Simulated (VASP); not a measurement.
# C (C2/m) in VASP: notebook, part 2 of 2

VASP 6.6.1. Earlier steps stand in the parts before.

**3. Elastic constants, PBEsol**

The input, INCAR:

```
ALGO = Normal
EDIFF = 1E-8
ENCUT = 600
GGA = PS
IBRION = 6
ISIF = 3
ISMEAR = 0
LASPH = T
LCHARG = F
LREAL = F
LWAVE = F
NBANDS = 11
NELM = 100
NFREE = 2
NSW = 1
POTIM = 0.015
PREC = Accurate
SIGMA = 0.01
```

The input, KPOINTS:

```
k-points
0
Gamma
  10 10 6
```

The input, POSCAR:

```
C
1.0
    2.1273203072     -1.2282824400      0.0000000000
    2.1273203072      1.2282824400      0.0000000000
   -1.3790696309      0.0000000000      3.5028300786
C
2
Direct
    0.1666444700      0.1666444700      0.9999069600
    0.8333555300      0.8333555300      0.0000930400
```

Potentials or basis: VASP PAW PBE potentials, release 64 (C).

On the command line:

```
> cat potpaw_PBE.64/C/POTCAR > POTCAR
> mpirun -np 1 vasp_std > vasp.out
```

OUTCAR:

```text
EDIFF = 1E-8
   ENCUT = 600
   GGA = PS
   IBRION = 6
   ISIF = 3
   ISMEAR = 0
   LASPH = T
   LREAL = F
   NELM = 100
   NFREE = 2
   NSW = 1
   POTIM = 0.015
   PREC = Accurate

 ion  position               nearest neighbor table
   1  0.167  0.167  1.000-   2 1.42   2 1.42   2 1.42
   2  0.833  0.833  0.000-   1 1.42   1 1.42   1 1.42

  LATTYP: Found a base centered monoclinic cell.
 ALAT       =     4.2546406144
 B/A-ratio  =     0.5773848141
 C/A-ratio  =     0.8848045598
 COS(beta)  =    -0.3663329314

  Lattice vectors:

 A1 = (   2.1273203072,  -1.2282824400,   0.0000000000)
 A2 = (   2.1273203072,   1.2282824400,   0.0000000000)
 A3 = (  -1.3790696309,   0.0000000000,   3.5028300786)

Analysis of symmetry for initial positions (statically):
=====================================================================
 Subroutine PRICEL returns:
 Original cell was already a primitive cell.

 Routine SETGRP: Setting up the symmetry group for a
 base centered monoclinic supercell.

 Subroutine GETGRP returns: Found  4 space group operations
 (whereof  4 operations were pure point group operations)
 out of a pool of  4 trial point group operations.

The static configuration has the point symmetry C_2h.

[... 706 lines left out ...]
  external PRESSURE =      11.2658418 kB  Pullay stress =       0.0000000 kB
[... 17 lines left out ...]
  FREE ENERGIE OF THE ION-ELECTRON SYSTEM (eV)
  ---------------------------------------------------
  free  energy   TOTEN  =       -19.2948064342 eV

  energy  without entropy=      -19.2948064342  energy(sigma->0) =      -19.29480643

 INTERNAL STRAIN TENSORS FROM STRAINED CELLS
 ============================================

 INTERNAL STRAIN TENSOR FOR ION    1 for displacements in x,y,z  (eV/Angst):
          X           Y           Z          XY          YZ          ZX
  --------------------------------------------------------------------------------
  x   -13.69450    13.66121    -0.00749    -0.00001    -0.00038     0.08449
  y     0.00000     0.00000     0.00000    13.59952     0.08155     0.00000
  z    -0.03196    -0.03251     0.10075    -0.00000     0.00002     0.00353

 INTERNAL STRAIN TENSORS FROM DISPLACED ATOMS
 ============================================

 INTERNAL STRAIN TENSOR FOR ION    1 for displacements in x,y,z  (eV/Angst):
          X           Y           Z          XY          YZ          ZX
  --------------------------------------------------------------------------------
  x   -13.63700    13.60836    -0.00506     0.00000     0.00000     0.08209
  y     0.00000     0.00000     0.00000    13.60956     0.08467     0.00000
  z    -0.03122    -0.03253     0.10465     0.00000     0.00000     0.00126

 INTERNAL STRAIN TENSOR FOR ION    2 for displacements in x,y,z  (eV/Angst):
          X           Y           Z          XY          YZ          ZX
  --------------------------------------------------------------------------------
  x    13.63700   -13.60836     0.00506     0.00000     0.00000    -0.08209
  y     0.00000     0.00000     0.00000   -13.60956    -0.08467     0.00000
  z     0.03122     0.03253    -0.10465     0.00000     0.00000    -0.00126

 Eigenvectors and eigenvalues of the dynamical matrix
 ----------------------------------------------------

   1 f  =   47.778607 THz   300.201841 2PiTHz 1593.722776 cm-1   197.596352 meV
             X         Y         Z           dx          dy          dz
     -0.669929  0.000000  3.502504    -0.707107    0.000000    0.000017
      3.545500  0.000000  0.000326     0.707107   -0.000000   -0.000017
[... 16 lines left out ...]
   5 f  =    0.000001 THz     0.000003 2PiTHz    0.000018 cm-1     0.000002 meV
             X         Y         Z           dx          dy          dz
     -0.669929  0.000000  3.502504     0.707107    0.000019   -0.000027
      3.545500  0.000000  0.000326     0.707107    0.000019   -0.000027

   6 f/i=    0.000000 THz     0.000000 2PiTHz    0.000002 cm-1     0.000000 meV
             X         Y         Z           dx          dy          dz
     -0.669929  0.000000  3.502504     0.000023   -0.696833    0.120096
      3.545500  0.000000  0.000326     0.000023   -0.696833    0.120096

--------------------------------------------------------------------------------------------------------

 ELASTIC MODULI CONTR FROM IONIC RELAXATION (kBar)
 Direction    XX          YY          ZZ          XY          YZ          ZX
 --------------------------------------------------------------------------------
 XX        -290.1757    289.5558     -0.0905      0.0000      0.0000      1.7470
 YY         289.5558   -288.9585      0.1252     -0.0000     -0.0000     -1.7429
 ZZ          -0.0905      0.1252     -0.0575      0.0000      0.0000     -0.0000
 XY           0.0000     -0.0000      0.0000   -289.0135     -1.7981     -0.0000
 YZ           0.0000     -0.0000      0.0000     -1.7981     -0.0112     -0.0000
 ZX           1.7470     -1.7429     -0.0000     -0.0000     -0.0000     -0.0105
 --------------------------------------------------------------------------------

 TOTAL ELASTIC MODULI (kBar)
 Direction    XX          YY          ZZ          XY          YZ          ZX
 --------------------------------------------------------------------------------
 XX       10260.8650   1885.3002    -27.9846      0.0000      0.0000    -11.7159
 YY        1885.3002  10260.3045    -31.6813     -0.0000     -0.0000     13.0546
 ZZ         -27.9846    -31.6813    154.4350      0.0000      0.0000     -3.5756
 XY           0.0000     -0.0000      0.0000   4184.3585     13.0179     -0.0000
 YZ           0.0000     -0.0000      0.0000     13.0179      8.0751     -0.0000
 ZX         -11.7159     13.0546     -3.5756     -0.0000     -0.0000     24.6160
 --------------------------------------------------------------------------------
```

OSZICAR:

```text
N       E                     dE             d eps       ncg     rms          rms(c)
DAV:   1     0.209665356598E+01    0.20967E+01   -0.44380E+03  3808   0.725E+02
DAV:   2    -0.199550801727E+02   -0.22052E+02   -0.20952E+02  4960   0.127E+02
DAV:   3    -0.205125245853E+02   -0.55744E+00   -0.55638E+00  4795   0.163E+01
[... 194 lines left out ...]
DAV:   3    -0.192948248697E+02    0.63167E-03   -0.17895E-03  4445   0.264E-01    0.136E-02
DAV:   4    -0.192948103929E+02    0.14477E-04   -0.86473E-05  4650   0.740E-02    0.574E-03
DAV:   5    -0.192948065106E+02    0.38822E-05   -0.11632E-05  4425   0.220E-02    0.152E-03
DAV:   6    -0.192948064364E+02    0.74242E-07   -0.90628E-07  4658   0.695E-03    0.487E-04
DAV:   7    -0.192948064342E+02    0.21951E-08   -0.30108E-08  4345   0.127E-03
  19 F= -.19294806E+02 E0= -.19294806E+02  d E =-.128579E-30
```

stdout:

```text
POSCAR found type information on POSCAR C
 POSCAR found :  1 types and       2 ions
 scaLAPACK will be used
 -----------------------------------------------------------------------------
|                                                                             |
|                                                                             |
|     You enforced a specific xc type in the INCAR file but a different       |
|     I HOPE YOU KNOW WHAT YOU ARE DOING!                                     |
[... 36 lines left out ...]
 Finite differences progress:
 bond charge predicted
 Finite differences progress:
 bond charge predicted
 Finite differences progress:
 bond charge predicted
 Finite differences progress:
 bond charge predicted
 Finite differences progress:
 bond charge predicted
 Finite differences progress:
 bond charge predicted
 Finite differences progress:
```

It took 6.4 min on 1 thread of Intel Xeon 6975P-C, shared host; peak memory 0.24 GiB.

What came out:

| Quantity | Value |
| --- | --- |
| Voigt bulk modulus | 271 GPa |
| Highest phonon frequency at Γ | 1594 cm⁻¹ |

Phonon frequencies in cm⁻¹ (negative: imaginary):
| q point | frequencies |
| --- | --- |
| (0.000, 0.000, 0.000) | 0 0 0 869 1594 1594 |

Elastic tensor in Voigt notation (GPa, in the Cartesian axes of the cell as first typed):
```
1028  190   -2    0   -1    0
 190 1028   -2    0    1    0
  -2   -2   16    0    0    0
   0    0    0    1    0    1
  -1    1    0    0    2    0
   0    0    0    1    0  418
```

Clamped-ion elastic tensor (GPa):
```
1057  161   -2    0   -1    0
 161 1056   -2    0    1    0
  -2   -2   16    0    0    0
   0    0    0    1    0    1
  -1    1    0    0    2    0
   0    0    0    1    0  447
```

Note on the elastic constants: the pressures along x, y and z are 1.6, 1.5 and 0.28 GPa, from the first "in kB" line of OUTCAR. With IBRION = 6, VASP's tables follow a convention in which the nine constants of the upper-left block (C11, C12, …, C33) lack the cell's pressure, while stability, moduli and sound speeds follow from the slopes of stress against strain, which include it. So each of those nine had the mean of the pressures along its two axes added, and the others, such as C44, are unchanged. For a stress that isn't hydrostatic this is approximate, and the constants may still be off by about 1.3 GPa. That makes C11 1028 GPa in place of 1026, and the Voigt bulk modulus 271 GPa in place of 270. The table in the OUTCAR excerpt is as VASP printed it.

Caveat: the cell is under stress, which shifts elastic constants; this functional lacks dispersion, which binds layers or chains, so the pressure and a relaxed spacing across them are unreliable; the PAW data sets were made with another functional, which shifts forces and pressure a little.
